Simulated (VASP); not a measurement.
# MnO: single point with PBE+U

MnO:

```
Mn O
1.0
     3.32881    0.00000    0.00000
    -1.66440    2.88283    0.00000
     0.00000    0.00000    4.63954
Mn O
2 2
Cartesian
  0.0000 0.0000 0.0000
  0.0000 0.0000 2.3198
  0.0000 1.9219 1.1599
  1.6644 0.9609 3.4797
```

```
Program                : VASP 6.6.1
Task                   : single point
Functional             : PBE
Potentials or basis    : VASP PAW PBE potentials, release 64 (Mn_pv, O)
Cutoff                 : 800 eV
k mesh                 : 7 × 7 × 4
Occupations            : gaussian, width 0.05 eV
Spin                   : non-collinear spin, typed start, spin-orbit coupling
Starting moments       : [[0.0, 0.0, 5.0], [0.0, 0.0, -5.0], [0.0, 0.0, 0.0], [0.0, 0.0, 0.0]] μB
Hubbard terms          : Mn d U = 7.0 eV
Dipole correction      : no
Second try             : not_converged
Further INCAR settings : ALGO = All; EDIFF = 1e-06; NBANDS = 52
```

```yaml
Pressure: 11.1 GPa
Net_moment: 0.00 μB per cell
Valence_electrons_inside_the_program's_atomic_spheres: Mn 11.43; O 5.00
```

Stress tensor (GPa, compression positive):
```
-10.86   0.00   0.00
  0.00 -10.86   0.00
  0.00   0.00  55.12
```

Moments on the atoms (μB; x, y, z):
```
Mn   0.00  0.00  4.61
Mn   0.00  0.00 -4.61
O    0.00  0.00  0.00
O    0.00  0.00  0.00
```

Wall time 25 min on 4 MPI ranks on Intel(R) Xeon(R) Platinum 8488C (Sapphire Rapids) (shared host), peak memory 0.69 GiB a rank.

Caveat: the stress differs along the axes, from -11 to 55 GPa. The state reached can hang on the start; a lower one may exist.
